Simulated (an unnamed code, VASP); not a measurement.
One calculation of P5C, two programs

Contents of INCAR:

```
  PREC = Accurate
  ENCUT = 600
  EDIFF = 1E-6
  ISMEAR = 0
  SIGMA = 0.1
  LREAL = F
  LASPH = T
  NELM = 100
  ALGO = Normal
  ISIF = 3
  LWAVE = F
  LCHARG = F
  GGA = PE
  IBRION = 2
  NSW = 90
  EDIFFG = -0.04
```

KPOINTS

```
Automatic mesh
0
Gamma
  6 6 4
```

File POSCAR:

```
P5C
1.0
    5.7262805900      0.0000000000      0.0000000000
   -2.8631402900      4.9591044600      0.0000000000
    0.0000000000      0.0000000000      5.3045901700
P C
5 1
Direct
    0.0000000000      0.6714212300      0.0000000000
    0.6714212300      0.0000000000      0.0000000000
    0.3285787700      0.3285787700      0.0000000000
    0.6666666700      0.3333333300      0.5000000000
    0.3333333300      0.6666666700      0.5000000000
    0.0000000000      0.0000000000      0.5000000000
```

Input for the unnamed code:

```yaml
crystal:
  lattice:
    - [5.72628059, 0.0, 0.0]
    - [-2.86314029, 4.95910446, 0.0]
    - [0.0, 0.0, 5.30459017]
  atoms:
    - { symbol: P, position: [0.0, 0.67142123, 0.0] }
    - { symbol: P, position: [0.67142123, 0.0, 0.0] }
    - { symbol: P, position: [0.32857877, 0.32857877, 0.0] }
    - { symbol: P, position: [0.66666667, 0.33333333, 0.5] }
    - { symbol: P, position: [0.33333333, 0.66666667, 0.5] }
    - { symbol: C, position: [0.0, 0.0, 0.5] }
basis:
  ecutwfc: 420
kpoints:
  mp_grid: { grid: [6, 6, 4] }
hamiltonian:
  xc: pbe
scf:
  occupations: { method: gaussian, width: 0.1 }
  lower_state_search: "off"
output:
  forces: true
  stress: true
  eigenvalues: true
relax:
  adjacent_minimum: "off"
  f_tol: 0.04
  max_steps: 70
  cell: { stress_tol: 0.4 }
```

Change from the starting cell: species swapped into the LiMg5 type (P-62m, No. 189).

Alike in both runs: task relaxation of cell and atoms; functional PBE; k mesh 6 × 6 × 4; occupations gaussian, width 0.1 eV; no spin polarisation.

|  | VASP | unnamed code |
| --- | --- | --- |
| version | VASP 6.6.1 | unnamed code |
| potentials or method | VASP PAW PBE potentials, release 64 (P, C) | scalar-relativistic, plane waves, PAW |
| plane-wave cutoff (eV) | 600 | 420 |
| valence electrons in the cell | 29 | 29 |

The unnamed code gave:

| Item | Value |
| --- | --- |
| gap on the k mesh at the Fermi level, each at its own relaxed structure (eV) | none |
| relaxed volume (Å³/atom) | 13.92 |
| relaxed length of the cell vector where the two differ most in proportion (Å) | 4.543 |

Q: What did VASP give for the same quantities?

A: gap on the k mesh at the Fermi level, each at its own relaxed structure (eV): none; relaxed volume (Å³/atom): 14.00; relaxed length of the cell vector where the two differ most in proportion (Å): 4.551.

A gap of «none» marks a metal or a gap that the smearing closes.

Noted on VASP's run: the volume moved by over 15 %.

Cost of the runs:

|  | unnamed code | VASP |
| --- | --- | --- |
| wall time | 61 s | not given |
| run on | 1 thread | 1 core |
| processor | Arm Neoverse V1 | Intel Xeon 8259CL |
| launch command | `dft run input.yaml --threads 1 --pin off --max-ram 2560MiB --backend cpu --events-out ev --progress --plain --runs-dir out` | `mpirun -np 1 vasp_std > vasp.out` |

Each run was timed once on a host shared with other jobs, which can slow it. The unnamed code's time covers its whole relaxation, of 9 steps. The unnamed code was a development build. These times show the scale of the cost.
